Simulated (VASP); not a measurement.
A run of VASP 6.6.1 is set up as follows.

File INCAR:

```
SYSTEM = Si
PREC     = Accurate       ! precision mode
ENCUT    = 520            ! plane-wave cutoff, eV
EDIFF    = 1E-6           ! SCF threshold, eV
ISMEAR   = 0              ! smearing method
SIGMA    = 0.03           ! smearing width, eV
LREAL    = .False.        ! projectors in reciprocal space
LASPH    = .True.         ! aspherical terms in the spheres
NELM     = 80             ! most SCF steps
ALGO     = Normal         ! electronic algorithm
ISIF     = 2              ! what is computed and relaxed
LWAVE    = .False.        ! write WAVECAR
LCHARG   = .False.        ! write CHGCAR
GGA      = CA             ! functional
NBANDS   = 16             ! bands
```

KPOINTS

```
regular mesh
0
Gamma
  12 12 6
  0 0 0
```

File POSCAR:

```
Si
1.0
    3.9671651941      0.0000000000      0.0000000000
   -1.9835825971      3.4356658391      0.0000000000
    0.0000000000      0.0000000000      5.7750023730
Si
4
Direct
    0.3333333333      0.6666666667      0.0868883759
    0.6666666667      0.3333333333      0.5868883759
    0.3333333333      0.6666666667      0.4131116241
    0.6666666667      0.3333333333      0.9131116241
```

Potentials or basis: VASP PAW LDA potentials, release 64 (Si).

Run with:

```console
$ cat potpaw_LDA.64/Si/POTCAR > POTCAR
$ mpirun -np 1 vasp_std > vasp.out
```

(1) Predict the largest force.

(2) What does it give for the band gap on the k mesh?

## Answers

(1) 10.774 eV/Å.

(2) zero (bands 8 and 9 overlap by 0.92 eV).

Caveat: forces of over 1 eV/Å act on the atoms, so gaps and moduli don't describe the material at rest.

Cost: the LDA single point behind this (4 atoms in its input) took 44 s (wall time) on one MPI rank of AMD EPYC 9R45 (Zen 5). The host was shared with other jobs.
